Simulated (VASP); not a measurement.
# WSe2 in VASP: further runs

The runs below take WSe2 through single point, with PBEsol.

All numbers are computed with VASP 6.6.1; they aren't measurements. Logs are shortened: lines on timing, memory, paths and dates and some standing lists are left out, and cuts for length are marked.

## Step 1: The cell of the first run

The cell holds a slab with vacuum, 3 atoms: a = 3.318 Å, b = 3.170 Å, c = 16.658 Å, α = 90.00°, β = 90.00°, γ = 121.56°.

## Step 2: Single point, PBEsol (strain -0.0600 x Voigt [0, 1, 0, 0, 0, 0])

INCAR

```
SYSTEM = WSe2
PREC = Accurate
ENCUT = 520
EDIFF = 1E-6
ISMEAR = 0
SIGMA = 0.05
LREAL = .FALSE.
LASPH = .TRUE.
NELM = 100
ALGO = Normal
ISIF = 2
LWAVE = .FALSE.
LCHARG = .FALSE.
GGA = PS
NBANDS = 20
```

KPOINTS

```
Automatic mesh
0
G
  12 12 2
  0 0 0
```

POSCAR

```
WSe2
1.0
    3.3179375931      0.0000000000      0.0000000000
   -1.6589687966      2.7010131492      0.0000000000
    0.0000000000      0.0000000000     16.6581424200
W Se
1 2
Direct
    0.0000000000      0.0000000000      0.0000000000
    0.3333333333      0.6666666667      0.0997865200
    0.3333333333      0.6666666667      0.9002134800
```

Potentials or basis: VASP PAW PBE potentials, release 64 (W_sv, Se).

Command:

```bash
$ cat potpaw_PBE.64/W_sv/POTCAR potpaw_PBE.64/Se/POTCAR > POTCAR
$ mpirun -np 1 vasp_std > vasp.out
```

OUTCAR:

```text
SYSTEM = WSe2
   PREC = Accurate
   ENCUT = 520
   EDIFF = 1E-6
   ISMEAR = 0
   LREAL = .FALSE.
   LASPH = .TRUE.
   NELM = 100
   ISIF = 2
   GGA = PS

 ion  position               nearest neighbor table
   1  0.000  0.000  0.000-   2 2.45   3 2.45   2 2.52   3 2.52   2 2.52   3 2.52
   2  0.333  0.667  0.100-   1 2.45   1 2.52   1 2.52
   3  0.333  0.667  0.900-   1 2.45   1 2.52   1 2.52

  Warning from LATTYP: Monoclinic adjustment (A1->A3, A2->A1, A3->A2)!
  LATTYP: Found a base centered orthorhombic cell.
 ALAT       =     3.3179375931
 B/A-ratio  =     1.6281277591
 C/A-ratio  =     5.0206316281

  Lattice vectors:

 A1 = (   1.6589687966,  -2.7010131492,   0.0000000000)
 A2 = (   1.6589687965,   2.7010131492,   0.0000000000)
 A3 = (   0.0000000000,   0.0000000000,  16.6581424200)

Analysis of symmetry for initial positions (statically):
=====================================================================
 Subroutine PRICEL returns:
 Original cell was already a primitive cell.

 Routine SETGRP: Setting up the symmetry group for a
 base centered orthorhombic supercell.

 Subroutine GETGRP returns: Found  4 space group operations
 (whereof  4 operations were pure point group operations)
 out of a pool of  8 trial point group operations.

The static configuration has the point symmetry C_2v.

Analysis of symmetry for dynamics (positions and initial velocities):
=====================================================================
 Subroutine PRICEL returns:
 Original cell was already a primitive cell.

 Routine SETGRP: Setting up the symmetry group for a
 base centered orthorhombic supercell.

 Subroutine GETGRP returns: Found  4 space group operations
 (whereof  4 operations were pure point group operations)
 out of a pool of  8 trial point group operations.

The dynamic configuration has the point symmetry C_2v.

 Subroutine INISYM returns: Found  4 space group operations
 (whereof  4 operations are pure point group operations),
 and found     1 'primitive' translations

----------------------------------------------------------------------------------------

                                     Primitive cell

  volume of cell :     149.2868

  direct lattice vectors                    reciprocal lattice vectors
     3.317937593  0.000000000  0.000000000     0.301392046  0.185115722  0.000000000
    -1.658968797  2.701013149  0.000000000     0.000000000  0.370231445  0.000000000
     0.000000000  0.000000000 16.658142420     0.000000000  0.000000000  0.060030703

  length of vectors
     3.317937593  3.169802754 16.658142420     0.353701846  0.370231445  0.060030703

  position of ions in fractional coordinates (direct lattice)
     0.000000000  0.000000000  0.000000000
     0.333333333  0.666666667  0.099786520
     0.333333333  0.666666667  0.900213480

  ion indices of the primitive-cell ions
   primitive index   ion index
                 1           1
                 2           2
                 3           3

----------------------------------------------------------------------------------------

 KPOINTS: Automatic mesh

Automatic generation of k-mesh.
 Grid dimensions read from file:
 generate k-points for:   12   12    2

 Generating k-lattice:

  Cartesian coordinates                     Fractional coordinates (reciprocal lattice)
     0.025116004  0.015426310  0.000000000     0.083333333  0.000000000  0.000000000
     0.000000000  0.030852620  0.000000000     0.000000000  0.083333333  0.000000000
     0.000000000  0.000000000  0.030015351     0.000000000  0.000000000  0.500000000

  Length of vectors
     0.029475154  0.030852620  0.030015351

  Shift w.r.t. Gamma in fractional coordinates (k-lattice)
     0.000000000  0.000000000  0.000000000

 Subroutine IBZKPT returns following result:
 ===========================================

 Found     86 irreducible k-points:

 Following reciprocal coordinates:
            Coordinates               Weight
  0.000000  0.000000  0.000000      1.000000
  0.083333  0.000000  0.000000      4.000000
  0.166667  0.000000  0.000000      4.000000
  0.250000 -0.000000  0.000000      4.000000
  0.333333  0.000000  0.000000      4.000000
  0.416667  0.000000  0.000000      4.000000
[... 16 lines left out ...]
  0.333333  0.166667  0.000000      4.000000
  0.416667  0.166667  0.000000      4.000000
 [... further k-points ...]
   k-points           NKPTS =     86   k-points in BZ     NKDIM =     86   number of bands    NBANDS=     20
   number of dos      NEDOS =    301   number of ions     NIONS =      3
   total plane-waves  NPLWV =  84672
   dimension x,y,z NGX =    28 NGY =   24 NGZ =  126
   dimension x,y,z NGXF=    56 NGYF=   48 NGZF=  252
   ions per type =               1   2
   NGX,Y,Z   is equivalent  to a cutoff of  14.03, 12.59, 12.57 a.u.
   NGXF,Y,Z  is equivalent  to a cutoff of  28.06, 25.17, 25.15 a.u.
 SYSTEM =  WSe2
   PREC   = accura    normal or accurate (medium, high low for compatibility)
   ISTART =      0    job   : 0-new  1-cont  2-samecut
   ICHARG =      2    charge: 1-file 2-atom 10-const
   ISPIN  =      1    spin polarized calculation?
   LNONCOLLINEAR =      F non collinear calculations
   LSORBIT =      F    spin-orbit coupling
   LASPH  =      T    aspherical Exc in radial PAW
   ENCUT  =  520.0 eV  38.22 Ry    6.18 a.u.   6.17  5.89 30.97*2*pi/ulx,y,z
   NELM   =    100;   NELMIN=  2; NELMDL= -5     # of ELM steps
   EDIFF  = 0.1E-05   stopping-criterion for ELM
   LREAL  =      F    real-space projection
   EDIFFG = 0.1E-04   stopping-criterion for IOM
   NSW    =      0    number of steps for IOM
   IBRION =     -1    ionic relax: 0-MD 1-quasi-New 2-CG
   NFREE  =      0    steps in history (QN), initial steepest desc. (CG)
   ISIF   =      2    stress and relaxation
   ISYM   =      2    0-nonsym 1-usesym 2-fastsym
   POTIM  = 0.5000    time-step for ionic-motion
   TEBEG  =    0.0;   TEEND  =   0.0 temperature during run
   PSTRESS=    0.0 pullay stress
   NELECT =      26.0000    total number of electrons
   NUPDOWN=      -1.0000    fix difference up-down
   EMIN   =  10.00;   EMAX   =-10.00  energy-range for DOS
   EFERMI =   0.00;   METHOD = LEGACY
   ISMEAR =     0;   SIGMA  =   0.05  broadening in eV -4-tet -1-fermi 0-gaus
   EFERMI_NEDOS =   21; number of points for ismear=-14 and -15
   IALGO  =     38    algorithm
   IMIX   =      4    mixing-type and parameters
     AMIX     =   0.40;   BMIX     =  1.00
     AMIX_MAG =   1.60;   BMIX_MAG =  1.00
  volume/ion in A,a.u.               =      49.76       335.81
  Fermi-wavevector in a.u.,A,eV,Ry     =   0.914237  1.727657 11.372148  0.835829
  Thomas-Fermi vector in A             =   2.038841
   LORBIT       =      0    0 simple, 1 ext, 2 COOP (PROOUT), +10 PAW based schemes
   GGA     = PS    functional components
   LHFCALC =     F    Hartree Fock is set to
   AEXX    =    0.0000 exact exchange contribution
   IVDW    =     0    specifies the selected vdW correction
   LEPSILON=     F    determine dielectric tensor
   LRPA    =     F    only Hartree local field effects (RPA)
 non-spin polarized calculation
 Gauss-broadening in eV      SIGMA  =   0.05
  energy-cutoff  :      520.00
  volume of cell :      149.29
 maximum number of plane-waves:      4050
 NGX is ok and might be reduce to    28

 number of electron      25.9999997 magnetization

 Free energy of the ion-electron system (eV)
  ---------------------------------------------------
  ext. energy  EPLUGINS =         0.00000000
  ---------------------------------------------------
  free energy    TOTEN  =       -23.11646289 eV

  energy without entropy =      -23.11646289  energy(sigma->0) =      -23.11646289

 E-fermi :  -0.3963     XC(G=0):  -4.9091

 val. band max:       -0.6609542383   @ k =   0.3333   0.3333   0.5000
 cond. band min:       1.0360422499   @ k =   0.1667   0.1667   0.0000
 fundamental gap:      1.6969964882
 Fermi energy:        -0.3962569892

 k-point     1 :       0.0000    0.0000    0.0000
  band No.  band energies     occupation
      1     -74.4973      2.00000
      2     -38.8256      2.00000
      3     -38.6596      2.00000
      4     -38.5687      2.00000
      5     -15.8296      2.00000
      6     -14.4514      2.00000
[... 12 lines left out ...]
     19       4.3106      0.00000
     20       4.7619      0.00000

 k-point     2 :       0.0833    0.0000    0.0000
  band No.  band energies     occupation
      1     -74.4964      2.00000
      2     -38.8218      2.00000
      3     -38.6741      2.00000
      4     -38.5785      2.00000
      5     -15.7170      2.00000
      6     -14.3968      2.00000
[... 12 lines left out ...]
     19       4.4539      0.00000
     20       5.1681      0.00000

 k-point     3 :       0.1667    0.0000    0.0000
  band No.  band energies     occupation
      1     -74.4938      2.00000
      2     -38.8113      2.00000
      3     -38.7189      2.00000
      4     -38.5992      2.00000
      5     -15.3935      2.00000
      6     -14.2404      2.00000
[... 12 lines left out ...]
     19       4.8576      0.00000
     20       5.7710      0.00000

 k-point     4 :       0.2500   -0.0000    0.0000
  band No.  band energies     occupation
      1     -74.4904      2.00000
      2     -38.7969      2.00000
      3     -38.7869      2.00000
      4     -38.6201      2.00000
      5     -14.9044      2.00000
      6     -14.0072      2.00000
[... 429 lines left out ...]
 k-point    23 :       0.3333    0.1667    0.0000
  band No.  band energies     occupation
      1     -74.4824      2.00000
      2     -38.8966      2.00000
      3     -38.7650      2.00000
      4     -38.7056      2.00000
      5     -13.5942      2.00000
      6     -13.3769      2.00000
[... 12 lines left out ...]
     19       7.1479      0.00000
     20       7.2951      0.00000

 k-point    24 :       0.4167    0.1667    0.0000
  band No.  band energies     occupation
      1     -74.4822      2.00000
      2     -38.9036      2.00000
      3     -38.7632      2.00000
      4     -38.7093      2.00000
      5     -13.4575      2.00000
      6     -13.3264      2.00000
[... 12 lines left out ...]
     19       7.6292      0.00000
     20       7.7084      0.00000

 [... further k-points ...]

------------------------ aborting loop because EDIFF is reached ----------------------------------------

  FORCE on cell =-STRESS in cart. coord.  units (eV):
  Direction    XX          YY          ZZ          XY          YZ          ZX
  --------------------------------------------------------------------------------------
  -------------------------------------------------------------------------------------
  Total        0.4010900      4.8092074      2.1776700     -0.0000000      0.0000000      0.0000000
  in kB        4.3045819     51.6134165     23.3712087     -0.0000000      0.0000000      0.0000000
  external PRESSURE =      26.4297357 kB  Pullay stress =       0.0000000 kB

 VOLUME and BASIS-vectors are now :
 -----------------------------------------------------------------------------
  energy-cutoff  :      520.00
  volume of cell :      149.29
      direct lattice vectors                 reciprocal lattice vectors
     3.317937593  0.000000000  0.000000000     0.301392046  0.185115722  0.000000000
    -1.658968797  2.701013149  0.000000000     0.000000000  0.370231445  0.000000000
     0.000000000  0.000000000 16.658142420     0.000000000  0.000000000  0.060030703

 POSITION                                       TOTAL-FORCE (eV/Angst)
 -----------------------------------------------------------------------------------
      0.00000      0.00000      0.00000         0.000000     -0.625595      0.000000
     -0.00000      1.80068      1.66226        -0.000000      0.312797      0.658464
     -0.00000      1.80068     14.99588        -0.000000      0.312797     -0.658464
 -----------------------------------------------------------------------------------
    total drift:                                0.000001      0.000028     -0.000000

  FREE ENERGIE OF THE ION-ELECTRON SYSTEM (eV)
  ---------------------------------------------------
  free  energy   TOTEN  =       -23.1164628863 eV

  energy  without entropy=      -23.1164628863  energy(sigma->0) =      -23.11646289
```

Run time: 3 min. Hardware: 1 thread of AMD EPYC 9R45 (Zen 5), shared host; peak memory 0.4 GiB.

What came out:

| Property | Result |
| --- | --- |
| Free energy | -23.1165 eV |
| Largest force | 0.729 eV/Å |
| Band gap on the k mesh | 1.70 eV (least direct gap 1.83 eV) |

Forces on the atoms (eV/Å):
```
W    0.000 -0.626  0.000
Se   0.000  0.313  0.658
Se   0.000  0.313 -0.658
```

Caveat: the cell differs from its parent crystal (strain -0.0600 x Voigt [0, 1, 0, 0, 0, 0]); there is no dipole correction, which matters where the two faces differ; the PAW data sets were made with another functional, which shifts forces and pressure a little; spin-orbit coupling is left out, which moves the levels of the heavy elements.

## Step 3: Single point, PBEsol (strain +0.0600 x Voigt [0, 1, 0, 0, 0, 0])

INCAR

```
PREC = Accurate ; ENCUT = 520
EDIFF = 1E-6 ; ISMEAR = 0
SIGMA = 0.05 ; LREAL = False
LASPH = True ; NELM = 100
ALGO = Normal ; ISIF = 2
LWAVE = False ; LCHARG = False
GGA = PS ; NBANDS = 20
```

KPOINTS

```
regular mesh
0
Gamma
  12 12 2
```

Changes to POSCAR since step 2:

```diff
@@ -3,3 +3,3 @@
     3.3179375931      0.0000000000      0.0000000000
-   -1.6589687966      2.7010131492      0.0000000000
+   -1.6589687966      3.0458233384      0.0000000000
     0.0000000000      0.0000000000     16.6581424200
```

Potentials or basis: VASP PAW PBE potentials, release 64 (W_sv, Se).

Command:

```bash
$ cat potpaw_PBE.64/W_sv/POTCAR potpaw_PBE.64/Se/POTCAR > POTCAR
$ mpirun -np 1 vasp_std > vasp.out
```

Wall time 6.6 min (1 thread of AMD EPYC 7R43 (Zen 3), shared host); peak memory 0.46 GiB.

It converged, with:

```yaml
Free_energy: -23.0108 eV
Largest_force: 0.658 eV/Å
Band_gap_on_the_k_mesh: 1.25 eV
```

Forces on the atoms (eV/Å):
```
W    0.000  0.248  0.000
Se   0.000 -0.124 -0.646
Se   0.000 -0.124  0.646
```

Levels at points of the mesh, in eV from the valence-band top:
```csv
k point,band 11,band 12,band 13,band 14,band 15,band 16
"(0.00, 0.00, 0.00)",-1.43,-1.23,-0.08,2.43,2.66,2.93
"(0.50, 0.00, 0.00)",-1.80,-1.29,-0.80,1.91,2.61,3.47
"(0.00, 0.50, 0.00)",-1.98,-0.98,-0.76,2.07,2.30,3.59
"(0.00, 0.00, 0.50)",-1.43,-1.23,-0.08,2.43,2.66,2.93
"(0.50, 0.00, 0.50)",-1.80,-1.29,-0.80,1.91,2.61,3.47
"(0.00, 0.50, 0.50)",-1.98,-0.98,-0.76,2.07,2.30,3.59
```

Caveat: the cell differs from its parent crystal (strain +0.0600 x Voigt [0, 1, 0, 0, 0, 0]); there is no dipole correction, which matters where the two faces differ; the PAW data sets were made with another functional, which shifts forces and pressure a little; spin-orbit coupling is left out, which moves the levels of the heavy elements.
